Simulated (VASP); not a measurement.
Set up this calculation in VASP 6.6.1, as the native input.

```yaml
Task: single point
Functional: PBEsol
Potentials_or_basis: VASP PAW PBE potentials, release 64 (Hf_pv)
Cutoff: 500 eV
k_mesh: 18 × 18 × 18
Occupations: gaussian, width 0.1 eV
Spin: no spin polarisation
Dipole_correction: no
Further_INCAR_settings: ALGO = Normal; EDIFF = 1e-06; NBANDS = 11
```

The structure of Hf lies in POSCAR:

```
Hf
1.0
   -1.5053077898      1.5053077898      1.5053077898
    1.5053077898     -1.5053077898      1.5053077898
    1.5053077898      1.5053077898     -1.5053077898
Hf
1
Direct
    0.0000000000      0.0000000000      0.0000000000
```

This isn't the form of Hf at room conditions, which is hcp.

The input as run:

INCAR

```
SYSTEM = Hf
ALGO = Normal ; EDIFF = 1E-6
ENCUT = 500 ; GGA = PS
GGA_COMPAT = .False. ; ISIF = 2
ISMEAR = 0 ; LASPH = .True.
LCHARG = .True. ; LELF = .True.
LREAL = .False. ; LVHAR = .True.
LWAVE = .False. ; NBANDS = 11
NELM = 120 ; PREC = Accurate
SIGMA = 0.1
```

KPOINTS

```
k-points
0
Gamma
  18 18 18
  0 0 0
```

Potentials or basis: VASP PAW PBE potentials, release 64 (Hf_pv).

The run is started by

```bash
$ cat potpaw_PBE.64/Hf_pv/POTCAR > POTCAR
$ mpirun -np 1 vasp_std > vasp.out
```

Results of the run:

| Property | Result |
| --- | --- |
| Pressure | 99.3 GPa |
| Band gap on the k mesh | zero (bands 5 and 6 overlap by 2.96 eV) |

Caveat: the cell stands under pressure; the PAW data sets were made with another functional, which shifts forces and pressure a little; spin-orbit coupling is left out, which moves the levels of the heavy elements.

Run time: 21 s on 1 thread of Intel Xeon 8481C (shared host), peak memory 0.14 GiB.
